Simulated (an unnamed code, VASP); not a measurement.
Two plane-wave programs on ZrO2

POSCAR

```
ZrO2
1.0
    3.6194599336      0.0000000000      0.0000000000
    0.0000000000      3.6014526702      0.0000000000
    0.0000000000      0.0000000000      5.2281148382
Zr O
2 4
Direct
    0.0000000000      0.0000000000      0.0000000000
    0.5000000000      0.5000000000      0.5000000000
    0.0000000000      0.5000000000      0.1967750457
    0.0000000000      0.5000000000      0.6967750457
    0.5000000000      0.0000000000      0.3032249543
    0.5000000000      0.0000000000      0.8032249543
```

INCAR.step1

```
SYSTEM = ZrO2
ALGO = Normal
EDIFF = 1E-5
ENCUT = 660
GGA = PE
GGA_COMPAT = .False.
ISMEAR = 0
LASPH = .True.
LCHARG = .False.
LREAL = .False.
LWAVE = .True.
NBANDS = 33
NELM = 120
PREC = Accurate
SIGMA = 0.05
```

Contents of INCAR.step2:

```
SYSTEM = ZrO2
ALGO = Normal
EDIFF = 1E-6
ENCUT = 660
GGA_COMPAT = .False.
ISIF = 2
ISMEAR = 0
ISTART = 1
LASPH = .True.
LCHARG = .False.
LMIXTAU = .True.
LREAL = .False.
LWAVE = .False.
METAGGA = R2SCAN
NBANDS = 33
NELM = 120
PREC = Accurate
SIGMA = 0.05
```

The input KPOINTS:

```
k-points
0
Gamma
  6 6 6
  0 0 0
```

Input for the unnamed code:

```yaml
crystal:
  lattice:
    - [3.6194599336, 0.0, 0.0]
    - [0.0, 3.6014526702, 0.0]
    - [0.0, 0.0, 5.2281148382]
  atoms:
    - { symbol: Zr, position: [0.0, 0.0, 0.0] }
    - { symbol: Zr, position: [0.5, 0.5, 0.5] }
    - { symbol: O, position: [0.0, 0.5, 0.1967750457] }
    - { symbol: O, position: [0.0, 0.5, 0.6967750457] }
    - { symbol: O, position: [0.5, 0.0, 0.3032249543] }
    - { symbol: O, position: [0.5, 0.0, 0.8032249543] }
basis:
  ecutwfc: 500
kpoints:
  mp_grid: { grid: [6, 6, 6] }
hamiltonian:
  xc: r2scan
scf:
  occupations: { method: gaussian, width: 0.05 }
output:
  forces: true
  stress: true
  eigenvalues: true
```

Change from the starting cell: strain +0.0050 x Voigt [1, 0, 0, 0, 0, 0], atoms carried along.

Alike in both runs: task single point; functional r2SCAN; k mesh 6 × 6 × 6; occupations gaussian, width 0.05 eV; no spin polarisation.

|  | VASP | unnamed code |
| --- | --- | --- |
| version | VASP 6.6.1 | unnamed code |
| potentials or method | VASP PAW PBE potentials, release 64 (Zr_sv, O) | scalar-relativistic, plane waves, PAW |
| plane-wave cutoff (eV) | 660 | 500 |
| valence electrons in the cell | 48 | 48 |

The unnamed code gave:

- gap on the k mesh at the Fermi level (eV): 4.57
- least direct gap on the mesh (eV): 4.68
- pressure (GPa): -1.3
- traceless stress, the component that is largest in VASP (GPa): -0.94
- rms of the force components (eV/Å): 0.036

**Question.** Which values does VASP return?

**Answer.** gap on the k mesh at the Fermi level (eV): 4.56; least direct gap on the mesh (eV): 4.66; pressure (GPa): -1.2; traceless stress, the component that is largest in VASP (GPa): -0.92; rms of the force components (eV/Å): 0.036.

VASP's potentials were made for PBE, not for r2SCAN. Atom by atom the forces differ by 0.011 eV/Å (rms over components).

Time and hardware:

- unnamed code: 41 s of wall time on 1 thread of an Intel Xeon at 2.5 GHz (Skylake/Cascade Lake), started by `dft run input.yaml --threads 1 --pin off --max-ram 2560MiB --backend cpu --events-out ev --progress --plain --runs-dir out`.

Each time is that of a single run on a shared host, so it is rough. A time includes anything else that the run computed. The unnamed code was a development build.
